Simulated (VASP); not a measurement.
# Sb in VASP: further runs

The runs below take Sb through single point, with PBEsol.

All numbers are computed with VASP 6.6.1; they aren't measurements. Logs are shortened: lines on timing, memory, paths and dates and some standing lists are left out, and cuts for length are marked.

### 1 The cell of the first run

The cell holds a sheet with vacuum, 2 atoms: a = 4.080 Å, b = 4.080 Å, c = 15.650 Å, α = 90.00°, β = 90.00°, γ = 120.00°.

### 2 Single point, PBEsol

Input file INCAR:

```
ALGO     = Normal         # electronic algorithm
DIPOL    = 0.5 0.5 0.500
EDIFF    = 1E-6           # SCF threshold, eV
ENCUT    = 400            # plane-wave cutoff, eV
GGA      = PS             # functional
GGA_COMPAT= False        
IDIPOL   = 3            
ISIF     = 2              # what is computed and relaxed
ISMEAR   = 0              # smearing method
LASPH    = True           # aspherical terms in the spheres
LCHARG   = True           # write CHGCAR
LDIPOL   = True         
LELF     = True           # ELF
LREAL    = False          # projectors in reciprocal space
LVACPOTAV= True         
LVHAR    = True         
LWAVE    = False          # write WAVECAR
NBANDS   = 12             # bands
NELM     = 120            # most SCF steps
NELMDL   = -8           
PREC     = Accurate       # precision mode
SIGMA    = 0.03           # smearing width, eV
```

Input file KPOINTS:

```
k-points
0
Gamma
  12 12 1
```

Input file POSCAR:

```
Sb
1.0
    4.0800000000      0.0000000000      0.0000000000
   -2.0400000000      3.5333836474      0.0000000000
    0.0000000000      0.0000000000     15.6500000000
Sb
2
Direct
    0.3333330000      0.6666670000      0.4472843450
    0.6666670000      0.3333330000      0.5527156550
```

Potentials or basis: VASP PAW PBE potentials, release 64 (Sb).

Started as:

```sh
$ cat potpaw_PBE.64/Sb/POTCAR > POTCAR
$ mpirun -np 1 vasp_std > vasp.out
```

OUTCAR:

```text
EDIFF = 1E-6
   ENCUT = 400
   GGA = PS
   ISIF = 2
   ISMEAR = 0
   LASPH = True
   LREAL = False
   NELM = 120
   NELMDL = -8
   PREC = Accurate

 ion  position               nearest neighbor table
   1  0.333  0.667  0.447-   2 2.88   2 2.88   2 2.88
   2  0.667  0.333  0.553-   1 2.88   1 2.88   1 2.88

  LATTYP: Found a hexagonal cell.
 ALAT       =     4.0800000000
 C/A-ratio  =     3.8357843137

  Lattice vectors:

 A1 = (   4.0800000000,   0.0000000000,   0.0000000000)
 A2 = (  -2.0400000000,   3.5333836474,   0.0000000000)
 A3 = (   0.0000000000,   0.0000000000,  15.6500000000)

Analysis of symmetry for initial positions (statically):
=====================================================================
 Subroutine PRICEL returns:
 Original cell was already a primitive cell.

 Routine SETGRP: Setting up the symmetry group for a
 hexagonal supercell.

 Subroutine GETGRP returns: Found 12 space group operations
 (whereof 12 operations were pure point group operations)
 out of a pool of 24 trial point group operations.

The static configuration has the point symmetry D_3d.

Analysis of symmetry for dynamics (positions and initial velocities):
=====================================================================
 Subroutine PRICEL returns:
 Original cell was already a primitive cell.

 Routine SETGRP: Setting up the symmetry group for a
 hexagonal supercell.

 Subroutine GETGRP returns: Found 12 space group operations
 (whereof 12 operations were pure point group operations)
 out of a pool of 24 trial point group operations.

The dynamic configuration has the point symmetry D_3d.

 Subroutine INISYM returns: Found 12 space group operations
 (whereof 12 operations are pure point group operations),
 and found     1 'primitive' translations

----------------------------------------------------------------------------------------

                                     Primitive cell

  volume of cell :     225.6136

  direct lattice vectors                    reciprocal lattice vectors
     4.080000000  0.000000000  0.000000000     0.245098039  0.141507419  0.000000000
    -2.040000000  3.533383647  0.000000000     0.000000000  0.283014838  0.000000000
     0.000000000  0.000000000 15.650000000     0.000000000  0.000000000  0.063897764

  length of vectors
     4.080000000  4.080000000 15.650000000     0.283014838  0.283014838  0.063897764

  position of ions in fractional coordinates (direct lattice)
     0.333333000  0.666667000  0.447284345
     0.666667000  0.333333000  0.552715655

[... 86 lines left out ...]
   EFERMI_NEDOS =   21; number of points for ismear=-14 and -15
   IALGO  =     38    algorithm
   IMIX   =      4    mixing-type and parameters
     AMIX     =   0.40;   BMIX     =  1.00
     AMIX_MAG =   1.60;   BMIX_MAG =  1.00
  volume/ion in A,a.u.               =     112.81       761.26
  Fermi-wavevector in a.u.,A,eV,Ry     =   0.579366  1.094843  4.567000  0.335665
  Thomas-Fermi vector in A             =   1.623044
   LORBIT       =      0    0 simple, 1 ext, 2 COOP (PROOUT), +10 PAW based schemes
   GGA     = PS    functional components
   LHFCALC =     F    Hartree Fock is set to
   AEXX    =    0.0000 exact exchange contribution
   IVDW    =     0    specifies the selected vdW correction
   LEPSILON=     F    determine dielectric tensor
   LRPA    =     F    only Hartree local field effects (RPA)
 non-spin polarized calculation
 Gauss-broadening in eV      SIGMA  =   0.03
  energy-cutoff  :      400.00
  volume of cell :      225.61
 maximum number of plane-waves:      4137
 NGX is ok and might be reduce to    28

 dipolmoment           0.000000      0.000000     -0.000000 electrons x Angstroem

 number of electron      10.0000001 magnetization

 dipolmoment           0.000000      0.000000      0.000000 electrons x Angstroem

 Free energy of the ion-electron system (eV)
  ---------------------------------------------------
  ext. energy  EPLUGINS =         0.00000000
  ---------------------------------------------------
  free energy    TOTEN  =        -8.73026502 eV

  energy without entropy =       -8.73026502  energy(sigma->0) =       -8.73026502

 E-fermi :  -1.6008     XC(G=0):  -3.4582

 val. band max:       -1.7770610039   @ k =   0.0000   0.0000   0.0000
 cond. band min:      -0.6067596807   @ k =   0.3333   0.0000   0.0000
 fundamental gap:      1.1703013231
 Fermi energy:        -1.6007636689

 k-point     1 :       0.0000    0.0000    0.0000
  band No.  band energies     occupation
      1     -13.2466      2.00000
      2      -8.2040      2.00000
      3      -2.5033      2.00000
      4      -1.7771      2.00000
      5      -1.7771      2.00000
      6      -0.2015      0.00000
      7       1.0047      0.00000
      8       1.0048      0.00000
      9       2.6480      0.00000
     10       2.6967      0.00000
     11       4.2191      0.00000
     12       5.0994      0.00000
[... 256 lines left out ...]
 k-point    19 :       0.3333    0.3333    0.0000
  band No.  band energies     occupation
      1     -10.3614      2.00000
      2     -10.3614      2.00000
      3      -5.4505      2.00000
      4      -3.6723      2.00000
      5      -3.6722      2.00000
      6      -0.4299      0.00000
      7       1.7402      0.00000
      8       1.7402      0.00000
      9       4.7936      0.00000
     10       5.5449      0.00000
     11       5.5449      0.00000
     12       5.9531      0.00000

------------------------ aborting loop because EDIFF is reached ----------------------------------------

  FORCE on cell =-STRESS in cart. coord.  units (eV):
  Direction    XX          YY          ZZ          XY          YZ          ZX
  --------------------------------------------------------------------------------------
  -------------------------------------------------------------------------------------
  Total       -0.4662236     -0.4662236     -0.2696317      0.0000000      0.0000000      0.0000000
  in kB       -3.3108505     -3.3108505     -1.9147683      0.0000000      0.0000000      0.0000000
  external PRESSURE =      -2.8454897 kB  Pullay stress =       0.0000000 kB

 VOLUME and BASIS-vectors are now :
 -----------------------------------------------------------------------------
  energy-cutoff  :      400.00
  volume of cell :      225.61
      direct lattice vectors                 reciprocal lattice vectors
     4.080000000  0.000000000  0.000000000     0.245098039  0.141507419  0.000000000
    -2.040000000  3.533383647  0.000000000     0.000000000  0.283014838  0.000000000
     0.000000000  0.000000000 15.650000000     0.000000000  0.000000000  0.063897764

 POSITION                                       TOTAL-FORCE (eV/Angst)
 -----------------------------------------------------------------------------------
     -0.00000      2.35559      7.00000         0.000000     -0.000000      0.160418
      2.04000      1.17779      8.65000        -0.000000      0.000000     -0.160418
 -----------------------------------------------------------------------------------
    total drift:                                0.000000     -0.000000      0.000000

  FREE ENERGIE OF THE ION-ELECTRON SYSTEM (eV)
  ---------------------------------------------------
  free  energy   TOTEN  =        -8.7302650233 eV

  energy  without entropy=       -8.7302650233  energy(sigma->0) =       -8.73026502

 vacuum level on the upper side and lower side of the slab         3.035         3.035
```

Run time: 90 s. Hardware: 1 thread of Intel Xeon 8481C, shared host; peak memory 0.26 GiB.

Results:

```yaml
Free_energy: -8.7303 eV
Largest_force: 0.160 eV/Å
Band_gap_on_the_k_mesh: 1.17 eV (least direct gap 1.58 eV)
```

Forces on the atoms (eV/Å):
```
Sb   0.000  0.000  0.160
Sb   0.000  0.000 -0.160
```

Caveat: the PAW data sets were made with another functional, which shifts forces and pressure a little; spin-orbit coupling is left out, which moves the levels of the heavy elements.

### 3 Single point, PBEsol

This run uses another cell than the first one.

Input file INCAR:

```
SYSTEM = Sb
PREC     = Accurate       ! precision mode
ENCUT    = 400            ! plane-wave cutoff, eV
EDIFF    = 1E-6           ! SCF threshold, eV
ISMEAR   = 0              ! smearing method
SIGMA    = 0.03           ! smearing width, eV
LREAL    = .False.        ! projectors in reciprocal space
LASPH    = .True.         ! aspherical terms in the spheres
NELM     = 120            ! most SCF steps
ALGO     = Normal         ! electronic algorithm
ISIF     = 2              ! what is computed and relaxed
LWAVE    = .False.        ! write WAVECAR
LCHARG   = .True.         ! write CHGCAR
LDIPOL   = .True.       
IDIPOL   = 3            
DIPOL    = 0.5 0.5 0.289
GGA      = PS             ! functional
LELF     = .True.         ! ELF
LVHAR    = .True.       
LVACPOTAV= .True.       
NBANDS   = 22             ! bands
GGA_COMPAT= .False.      
NELMDL   = -8
```

Input file KPOINTS:

```
Automatic mesh
0
Gamma
  12 12 1
  0 0 0
```

Input file POSCAR:

```
Sb
1.0
    4.0418343924      0.0000000000      0.0000000000
   -2.0209171962      3.5003312617      0.0000000000
    0.0000000000      0.0000000000     27.1000000030
Sb
2
Direct
    0.3333333333      0.6666666667      0.2585835369
    0.6666666667      0.3333333333      0.3189072380
```

Potentials or basis: VASP PAW PBE potentials, release 64 (Sb_d_GW).

Started as:

```sh
$ cat potpaw_PBE.64/Sb_d_GW/POTCAR > POTCAR
$ mpirun -np 1 vasp_std > vasp.out
```

It took 3.3 min on 1 thread of Intel Xeon Platinum 8488C (Sapphire Rapids), shared host; peak memory 0.42 GiB.

It converged, with:

```yaml
Free_energy: -8.7967 eV
Band_gap_on_the_k_mesh: 1.15 eV (least direct gap 1.68 eV)
```

Levels at points of the mesh, in eV from the valence-band top:
```
           k point  band 12  band 13  band 14  band 15  band 16  band 17  band 18  band 19
(0.00, 0.00, 0.00)    -6.50    -0.81     0.00     0.00     1.68     2.82     2.82     4.28
(0.50, 0.00, 0.00)    -7.96    -3.19    -1.67    -1.66     1.55     2.30     3.56     4.96
```

Caveat: the PAW data sets were made with another functional, which shifts forces and pressure a little; spin-orbit coupling is left out, which moves the levels of the heavy elements.
